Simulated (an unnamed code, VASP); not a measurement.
**Two plane-wave programs on Rh**

```xyz
1
Lattice="0.0000 1.8730 1.9016 1.8730 0.0000 1.9016 1.8730 1.8730 0.0000" Properties=species:S:1:pos:R:3 pbc="T T T"
Rh    0.0000    0.0000    0.0000
```

Change from the starting cell: strain -0.015 along x and y, +0.000 along z, atoms carried along.

Alike in both runs: task single point; functional r2SCAN; k mesh 22 × 22 × 22; occupations gaussian, width 0.15 eV; no spin polarisation.

|  | VASP | unnamed code |
| --- | --- | --- |
| version | VASP 6.6.1 | unnamed code |
| potentials or method | VASP PAW PBE potentials, release 64 (Rh_sv_GW) | scalar-relativistic, plane waves, PAW |
| plane-wave cutoff (eV) | 680 | 500 |
| valence electrons in the cell | 17 | 17 |

```csv
,VASP,unnamed code,unnamed code less VASP
gap on the k mesh at the Fermi level (eV),none,none,-
pressure (GPa),8.6,8.5,-0.05
"traceless stress, the component that is largest in VASP (GPa)",-2.71,-2.71,+0.007
```

VASP's potentials were made for PBE, not for r2SCAN. A gap of «none» marks a metal or a gap that the smearing closes.

Run times:

|  | VASP | unnamed code |
| --- | --- | --- |
| wall time | not given | 18 s |
| run on | 1 core | 1 thread |
| processor | Intel Xeon Platinum 8259CL (Skylake/Cascade Lake) | Arm Neoverse V1 |
| launch command | `mpirun -np 1 vasp_std > vasp.out` | `dft run input.yaml --threads 1 --pin off --max-ram 2560MiB --backend cpu --events-out ev --progress --plain --runs-dir out` |

Each run was timed once on a shared host, so it is rough. A run may also have computed things that aren't shown. The unnamed code was a development build.
